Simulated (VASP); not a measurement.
# Li3Ge4N in VASP: notebook

Runs on Li3Ge4N. Level: PBE. Tasks: relaxation of cell and atoms, single point.

All numbers are computed with VASP 6.6.1; they aren't measurements. Logs are shortened: lines on timing, memory, paths and dates and some standing lists are left out, and cuts for length are marked.

### 1 The cell of the first run

It takes space group P3m1 (No. 156, trigonal). The conventional cell has a = 3.850 Å, b = 3.850 Å, c = 9.800 Å, α = 90.00°, β = 90.00°, γ = 120.00°. Within 2.6 Å of Li (site symmetry 3m) lie 1 N at 1.91 Å and 3 Ge at 2.59 Å. Within 3.0 Å of Li (site symmetry 3m) lie 6 Li at 2.22 to 2.93 Å and 3 N at 2.22 Å. Within 3.0 Å of Li (site symmetry 3m) lie 6 Li at 2.22 to 2.93 Å and 3 N at 2.22 Å. Within 3.0 Å of Ge (site symmetry 3m) lie 1 N at 2.25 Å and 3 Ge at 2.47 Å. Ge (site symmetry 3m) has 3 Ge at 2.36 Å and 3 Li at 2.59 Å within 3.1 Å. Within 3.1 Å of Ge (site symmetry 3m) lie 4 Ge at 2.36 to 2.45 Å and 3 Li at 3.06 Å. Within 3.2 Å of Ge (site symmetry 3m) lie 4 Ge at 2.45 to 2.47 Å. Within 2.5 Å of N (site symmetry 3m) lie 7 Li at 1.91 to 2.22 Å and 1 Ge at 2.25 Å.

### 2 Relaxation of cell and atoms, PBE

Input file INCAR:

```
SYSTEM = Li3Ge4N
  ALGO = Normal
  EDIFF = 1E-7
  EDIFFG = -0.08
  ENCUT = 600
  GGA = PE
  IBRION = 2
  ISIF = 3
  ISMEAR = 0
  LASPH = .TRUE.
  LCHARG = .FALSE.
  LREAL = .FALSE.
  LWAVE = .FALSE.
  NELM = 100
  NSW = 36
  PREC = Accurate
  SIGMA = 0.2
```

Input file KPOINTS:

```
k-points
0
G
  5 5 2
  0 0 0
```

Input file POSCAR:

```
Li3Ge4N
1.0
    3.8500000000      0.0000000000      0.0000000000
   -1.9250000000      3.3341978000      0.0000000000
    0.0000000000      0.0000000000      9.8000000000
Li Ge N
3 4 1
Direct
    0.0000000000      0.0000000000      0.1950000000
    0.3333333300      0.6666666700      0.0000000000
    0.6666666700      0.3333333300      0.0000000000
    0.0000000000      0.0000000000      0.7700000000
    0.3333333300      0.6666666700      0.3300000000
    0.6666666700      0.3333333300      0.4100000000
    0.6666666700      0.3333333300      0.6600000000
    0.0000000000      0.0000000000      0.0000000000
```

Potentials or basis: VASP PAW PBE potentials, release 64 (Li_sv, Ge_d, N).

Started as:

```console
> cat potpaw_PBE.64/Li_sv/POTCAR potpaw_PBE.64/Ge_d/POTCAR potpaw_PBE.64/N/POTCAR > POTCAR
> mpirun -np 1 vasp_std > vasp.out
```

OUTCAR:

```text
SYSTEM = Li3Ge4N
   EDIFF = 1E-7
   EDIFFG = -0.08
   ENCUT = 600
   GGA = PE
   IBRION = 2
   ISIF = 3
   ISMEAR = 0
   LASPH = .TRUE.
   LREAL = .FALSE.
   NELM = 100
   NSW = 36
   PREC = Accurate

 ion  position               nearest neighbor table
   1  0.000  0.000  0.195-   8 1.91   5 2.59   5 2.59   5 2.59
   2  0.333  0.667  0.000-   3 2.22   3 2.22   3 2.22
   3  0.667  0.333  0.000-   2 2.22   2 2.22   2 2.22
   4  0.000  0.000  0.770-   8 2.25   7 2.47   7 2.47   7 2.47
   5  0.333  0.667  0.330-   6 2.36   6 2.36   6 2.36   1 2.59   1 2.59   1 2.59
   6  0.667  0.333  0.410-   5 2.36   5 2.36   5 2.36   7 2.45
   7  0.667  0.333  0.660-   6 2.45   4 2.47   4 2.47   4 2.47
   8  0.000  0.000  0.000-   1 1.91   4 2.25

  LATTYP: Found a hexagonal cell.
 ALAT       =     3.8500000000
 C/A-ratio  =     2.5454545455

  Lattice vectors:

 A1 = (   3.8500000000,   0.0000000000,   0.0000000000)
 A2 = (  -1.9250000000,   3.3341978000,   0.0000000000)
 A3 = (   0.0000000000,   0.0000000000,   9.8000000000)

Analysis of symmetry for initial positions (statically):
=====================================================================
 Subroutine PRICEL returns:
 Original cell was already a primitive cell.

 Routine SETGRP: Setting up the symmetry group for a
 hexagonal supercell.

 Subroutine GETGRP returns: Found  6 space group operations
 (whereof  6 operations were pure point group operations)
 out of a pool of 24 trial point group operations.

The static configuration has the point symmetry C_3v.

Analysis of symmetry for dynamics (positions and initial velocities):
=====================================================================
 Subroutine PRICEL returns:
 Original cell was already a primitive cell.

 Routine SETGRP: Setting up the symmetry group for a
 hexagonal supercell.

 Subroutine GETGRP returns: Found  6 space group operations
 (whereof  6 operations were pure point group operations)
 out of a pool of 24 trial point group operations.

The dynamic configuration has the point symmetry C_3v.

 Subroutine INISYM returns: Found  6 space group operations
 (whereof  6 operations are pure point group operations),
 and found     1 'primitive' translations

----------------------------------------------------------------------------------------

                                     Primitive cell
[... 89 lines left out ...]
   LREAL  =      F    real-space projection
   EDIFFG = -.8E-01   stopping-criterion for IOM
   NSW    =     36    number of steps for IOM
   IBRION =      2    ionic relax: 0-MD 1-quasi-New 2-CG
   NFREE  =      1    steps in history (QN), initial steepest desc. (CG)
   ISIF   =      3    stress and relaxation
   ISYM   =      2    0-nonsym 1-usesym 2-fastsym
   POTIM  = 0.5000    time-step for ionic-motion
   TEBEG  =    0.0;   TEEND  =   0.0 temperature during run
   PSTRESS=    0.0 pullay stress
   NELECT =      70.0000    total number of electrons
   NUPDOWN=      -1.0000    fix difference up-down
   EMIN   =  10.00;   EMAX   =-10.00  energy-range for DOS
   EFERMI =   0.00;   METHOD = LEGACY
   ISMEAR =     0;   SIGMA  =   0.20  broadening in eV -4-tet -1-fermi 0-gaus
   EFERMI_NEDOS =   21; number of points for ismear=-14 and -15
   IALGO  =     38    algorithm
   IMIX   =      4    mixing-type and parameters
     AMIX     =   0.40;   BMIX     =  1.00
     AMIX_MAG =   1.60;   BMIX_MAG =  1.00
  volume/ion in A,a.u.               =      15.72       106.12
  Fermi-wavevector in a.u.,A,eV,Ry     =   1.346526  2.544565 24.669167  1.813133
  Thomas-Fermi vector in A             =   2.474351
   LORBIT       =      0    0 simple, 1 ext, 2 COOP (PROOUT), +10 PAW based schemes
   GGA     = PE    functional components
   LHFCALC =     F    Hartree Fock is set to
   AEXX    =    0.0000 exact exchange contribution
   IVDW    =     0    specifies the selected vdW correction
   LEPSILON=     F    determine dielectric tensor
   LRPA    =     F    only Hartree local field effects (RPA)
 conjugate gradient relaxation of ions
 non-spin polarized calculation
 Gauss-broadening in eV      SIGMA  =   0.20
  energy-cutoff  :      600.00
  volume of cell :      125.80
 maximum number of plane-waves:      4217
 NGX is ok and might be reduce to    32

--------------------------------------- Ionic step        1  -------------------------------------------

 number of electron      69.9999994 magnetization

 Free energy of the ion-electron system (eV)
  ---------------------------------------------------
  ext. energy  EPLUGINS =         0.00000000
  ---------------------------------------------------
  free energy    TOTEN  =       -32.73833225 eV

  energy without entropy =      -32.71317015  energy(sigma->0) =      -32.72575120

------------------------ aborting loop because EDIFF is reached ----------------------------------------

  FORCE on cell =-STRESS in cart. coord.  units (eV):
  Direction    XX          YY          ZZ          XY          YZ          ZX
  --------------------------------------------------------------------------------------
  -------------------------------------------------------------------------------------
  Total        4.8766646      4.8766646     -1.5580795      0.0000000      0.0000000      0.0000000
  in kB       62.1091098     62.1091096    -19.8436715      0.0000000      0.0000000      0.0000000
  external PRESSURE =      34.7915160 kB  Pullay stress =       0.0000000 kB
[... 107 lines left out ...]
  FREE ENERGIE OF THE ION-ELECTRON SYSTEM (eV)
  ---------------------------------------------------
  free  energy   TOTEN  =       -33.4974069485 eV

  energy  without entropy=      -33.4830352901  energy(sigma->0) =      -33.49022112

[... ionic steps 4 to 24 ...]

--------------------------------------- Ionic step       25  -------------------------------------------

 number of electron      69.9999988 magnetization

------------------------ aborting loop because EDIFF is reached ----------------------------------------
[... 79 lines left out ...]
--------------------------------------- Ionic step       27  -------------------------------------------

 number of electron      69.9999984 magnetization

 Free energy of the ion-electron system (eV)
  ---------------------------------------------------
  ext. energy  EPLUGINS =         0.00000000
  ---------------------------------------------------
  free energy    TOTEN  =       -33.72720214 eV

  energy without entropy =      -33.71668311  energy(sigma->0) =      -33.72194263

 E-fermi :   4.7544     XC(G=0):  -9.6207

 val. band max:        4.6282195501   @ k =   0.0000   0.0000   0.0000
 cond. band min:       4.9286482809   @ k =   0.0000   0.0000   0.0000
 fundamental gap:      0.3004287308
 Fermi energy:         4.7544108450

 k-point     1 :       0.0000    0.0000    0.0000
  band No.  band energies     occupation
      1     -42.2543      2.00000
      2     -42.0717      2.00000
      3     -41.8413      2.00000
      4     -20.3323      2.00000
      5     -20.3323      2.00000
      6     -20.3027      2.00000
[... 474 lines left out ...]
  FREE ENERGIE OF THE ION-ELECTRON SYSTEM (eV)
  ---------------------------------------------------
  free  energy   TOTEN  =       -33.7272021444 eV

  energy  without entropy=      -33.7166831124  energy(sigma->0) =      -33.72194263

 reached required accuracy - stopping structural energy minimisation
```

Wall time 29 min (1 thread of Intel Xeon Platinum 8259CL at 2.50GHz (Skylake/Cascade Lake), shared host); peak memory 0.31 GiB.

What came out:

```
Free energy                           : -33.7272 eV
Relaxed volume                        : 16.62 Å³/atom
Relaxed cell                          : a = 3.969 Å, b = 3.969 Å, c = 9.745 Å, α = 90.00°, β = 90.00°, γ = 120.00°
Space group after relaxing (to 0.1 Å) : P3m1 (No. 156)
Energy gained by relaxing             : 123.6 meV/atom
Ionic steps                           : 27
Pressure after relaxing               : -0.2 GPa
Largest force after relaxing          : 0.080 eV/Å
Band gap on the k mesh                : 0.30 eV
```

Forces on the atoms (eV/Å):
```
Li   0.000  0.000 -0.011
Li   0.000  0.000 -0.009
Li   0.000  0.000  0.000
Ge   0.000  0.000 -0.049
Ge   0.000  0.000 -0.023
Ge   0.000  0.000 -0.001
Ge   0.000  0.000  0.013
N    0.000  0.000  0.080
```

Step by step:
```
step  energy change (eV)  largest force (eV/Å)  pressure (GPa)  volume (Å³)
   1              0.0000                2.0137            3.48       125.80
   2             -0.6041                1.4057           -0.58       132.05
   3             -0.7591                1.3113           -2.47       137.75
   4             -0.7620                1.3266           -2.30       136.92
   5             -0.8691                0.8229           -0.36       132.99
   6             -0.8691                0.8060           -0.38       133.04
   7             -0.8937                0.5471           -0.03       131.27
   8             -0.8974                0.2701           -0.17       131.75
   9             -0.9064                0.1473            0.14       131.09
  10             -0.9079                0.1346            0.35       130.68
  11             -0.9137                0.1390            0.18       131.17
  12             -0.9176                0.2681           -0.08       132.01
  13             -0.9218                0.1877           -0.21       132.25
  14             -0.9248                0.2041           -0.39       132.62
  15             -0.9285                0.2085           -0.34       132.54
  16             -0.9392                0.2178           -0.15       132.32
  17             -0.9571                0.2152            0.21       131.86
  18             -0.9650                0.3306            1.01       130.96
  19             -0.9680                0.2614            0.67       131.33
  20             -0.9774                0.2304            0.43       131.91
  21             -0.9814                0.1995            0.20       132.52
  22             -0.9814                0.1961            0.21       132.58
  23             -0.9842                0.1559           -0.02       132.92
  24             -0.9849                0.2132           -0.37       133.43
  25             -0.9851                0.1707           -0.28       133.27
  26             -0.9872                0.0976           -0.24       133.17
  27             -0.9889                0.0796           -0.16       132.95
```

Final structure:
```xyz
8
Lattice="3.9690 0.0000 0.0000 -1.9845 3.4373 0.0000 0.0000 0.0000 9.7454" Properties=species:S:1:pos:R:3 pbc="T T T"
Li    0.0000    0.0000    1.7135
Li    0.0000    2.2915    0.3084
Li    1.9845    1.1458    9.3277
Ge    0.0000    0.0000    7.6301
Ge    0.0000    2.2915    3.1855
Ge    1.9845    1.1458    4.1688
Ge    1.9845    1.1458    6.6585
N     0.0000    0.0000    9.5463
```

Caveat: the cutoff is under 1.25 times the usual one of these potentials, so pressure, stress and relaxed cells hold a basis-set (Pulay) error; the relaxation stopped at a loose force limit of 0.08 eV/Å, so its end isn't a converged minimum. A k mesh can miss the band edges.

### 3 Single point, PBE

This run uses another cell than the first one, of 16.58 Å³/atom.

Input file INCAR:

```
PREC = Accurate ; ENCUT = 520
EDIFF = 1E-7 ; ISMEAR = 0
SIGMA = 0.2 ; LREAL = F
LASPH = T ; NELM = 60
ALGO = Normal ; ISIF = 2
LWAVE = F ; LCHARG = F
GGA = PE ; NBANDS = 45
```

Input file KPOINTS:

```
regular mesh
0
Gamma
  6 6 2
```

Input file POSCAR:

```
Li3Ge4N
1.0
    3.9687589890      0.0004887288      0.0005196883
   -1.9839593187      3.4355187874      0.0001677517
    0.0012315877      0.0012034578      9.7273142773
Li Ge N
3 4 1
Direct
    0.9997034777      0.9996943010      0.1756636543
    0.3332313051      0.6665457279      0.0310911857
    0.6668493129      0.3334992364      0.9580800091
    0.0003775012      1.0003494025      0.7829401961
    0.3330912387      0.6665439809      0.3261049270
    0.6663840572      0.3331912045      0.4274874489
    0.6670694136      0.3337123300      0.6834066235
    0.9999603603      0.9997971502      0.9802259554
```

Potentials or basis: VASP PAW PBE potentials, release 64 (Li_sv, Ge_d, N).

Started as:

```console
> cat potpaw_PBE.64/Li_sv/POTCAR potpaw_PBE.64/Ge_d/POTCAR potpaw_PBE.64/N/POTCAR > POTCAR
> mpirun -np 1 vasp_std > vasp.out
```

OUTCAR:

```text
PREC = Accurate
   ENCUT = 520
   EDIFF = 1E-7
   ISMEAR = 0
   LREAL = F
   LASPH = T
   NELM = 60
   ISIF = 2
   GGA = PE

 ion  position               nearest neighbor table
   1  1.000  1.000  0.176-   8 1.90   5 2.72   5 2.72   5 2.72
   2  0.333  0.667  0.031-   3 2.40   3 2.40   3 2.40
   3  0.667  0.333  0.958-   2 2.40   2 2.40   2 2.40   7 2.67
   4  0.000  0.000  0.783-   8 1.92   7 2.49   7 2.49   7 2.49
   5  0.333  0.667  0.326-   6 2.49   6 2.49   6 2.49   1 2.72   1 2.72   1 2.72
   6  0.666  0.333  0.427-   7 2.49   5 2.49   5 2.49   5 2.49
   7  0.667  0.334  0.683-   4 2.49   4 2.49   4 2.49   6 2.49   3 2.67
[... 1370 lines left out ...]
  Total       -0.1016088     -0.0821977     -0.0698207     -0.0072188     -0.0009813     -0.0049520
  in kB       -1.2273576     -0.9928861     -0.8433816     -0.0871971     -0.0118537     -0.0598167
  external PRESSURE =      -1.0212084 kB  Pullay stress =       0.0000000 kB

 VOLUME and BASIS-vectors are now :
 -----------------------------------------------------------------------------
  energy-cutoff  :      520.00
  volume of cell :      132.64
      direct lattice vectors                 reciprocal lattice vectors
     3.968758989  0.000488729  0.000519688     0.251950023  0.145497270 -0.000049901
    -1.983959319  3.435518787  0.000167752    -0.000035837  0.291056160 -0.000036005
     0.001231588  0.001203458  9.727314277    -0.000013460 -0.000012793  0.102803302

 POSITION                                       TOTAL-FORCE (eV/Angst)
 -----------------------------------------------------------------------------------
      1.98445      3.43517      1.70942        -0.000139      0.000375      0.014078
      0.00015      2.29013      0.30272        -0.000043      0.000326      0.001386
      1.98610      1.14722      9.31995        -0.000140     -0.000653      0.002348
      0.00177      0.00214      7.61591         0.000653     -0.000114      0.011569
     -0.00004      2.29048      3.17241         0.000402     -0.000557     -0.005920
      1.98421      1.14552      4.15871         0.001286      0.001229      0.002463
      1.98621      1.14762      6.64811        -0.001321     -0.001673      0.001038
      1.98625      3.43649      9.53565        -0.000698      0.001067     -0.026963
 -----------------------------------------------------------------------------------
    total drift:                               -0.000033     -0.000213     -0.004355

  FREE ENERGIE OF THE ION-ELECTRON SYSTEM (eV)
  ---------------------------------------------------
  free  energy   TOTEN  =       -33.8029478341 eV

  energy  without entropy=      -33.7957180449  energy(sigma->0) =      -33.79933294
```

OSZICAR:

```text
N       E                     dE             d eps       ncg     rms          rms(c)
DAV:   1     0.722781737699E+03    0.72278E+03   -0.32901E+04  4273   0.363E+03
DAV:   2     0.112277480126E+03   -0.61050E+03   -0.58790E+03  3600   0.911E+02
DAV:   3    -0.212670152610E+02   -0.13354E+03   -0.13105E+03  4197   0.230E+02
DAV:   4    -0.360799595722E+02   -0.14813E+02   -0.14606E+02  5259   0.738E+01
DAV:   5    -0.379083585118E+02   -0.18284E+01   -0.18162E+01  6019   0.209E+01    0.104E+01
DAV:   6    -0.338659750568E+02    0.40424E+01   -0.13742E+01  6308   0.299E+01    0.482E+00
DAV:   7    -0.338989358570E+02   -0.32961E-01   -0.29687E+00  4414   0.129E+01    0.313E+00
DAV:   8    -0.338403637865E+02    0.58572E-01   -0.99002E-01  4803   0.506E+00    0.127E+00
DAV:   9    -0.337958271664E+02    0.44537E-01   -0.14815E-01  5456   0.301E+00    0.427E-01
DAV:  10    -0.338016006151E+02   -0.57734E-02   -0.44247E-02  4011   0.102E+00    0.171E-01
DAV:  11    -0.338027388473E+02   -0.11382E-02   -0.39818E-03  5472   0.391E-01    0.682E-02
DAV:  12    -0.338029163239E+02   -0.17748E-03   -0.37724E-04  4504   0.226E-01    0.207E-02
DAV:  13    -0.338029422030E+02   -0.25879E-04   -0.56616E-05  5048   0.783E-02    0.104E-02
DAV:  14    -0.338029469897E+02   -0.47867E-05   -0.96394E-06  4800   0.182E-02    0.289E-03
DAV:  15    -0.338029476691E+02   -0.67944E-06   -0.15151E-06  4456   0.167E-02    0.134E-03
DAV:  16    -0.338029478259E+02   -0.15680E-06   -0.20820E-07  3328   0.472E-03    0.543E-04
DAV:  17    -0.338029478341E+02   -0.82237E-08   -0.31059E-08  2400   0.309E-03
   1 F= -.33802948E+02 E0= -.33799333E+02  d E =-.722979E-02
```

stdout:

```text
POSCAR found type information on POSCAR LiGeN
 POSCAR found :  3 types and       8 ions
 scaLAPACK will be used
 LDA part: xc-table for (Slater+PW92), standard interpolation
 POSCAR, INCAR and KPOINTS ok, starting setup
 FFT: planning ... GRIDC
 FFT: planning ... GRID_SOFT
 FFT: planning ... GRID
 WAVECAR not read
 entering main loop
```

Wall time 5.1 min (1 thread of Intel Xeon Platinum 8259CL at 2.50GHz (Skylake/Cascade Lake), shared host); peak memory 0.35 GiB.

What came out:

```yaml
Free_energy: -33.8029 eV
Largest_force: 0.027 eV/Å
Band_gap_on_the_k_mesh: 0.26 eV (least direct gap 0.32 eV)
```

Forces on the atoms (eV/Å):
```
Li   0.000  0.000  0.014
Li   0.000  0.000  0.001
Li   0.000 -0.001  0.002
Ge   0.001  0.000  0.012
Ge   0.000 -0.001 -0.006
Ge   0.001  0.001  0.002
Ge  -0.001 -0.002  0.001
N   -0.001  0.001 -0.027
```

Caveat: the cutoff is under 1.25 times the usual one of these potentials, so pressure, stress and relaxed cells hold a basis-set (Pulay) error. A k mesh can miss the band edges.
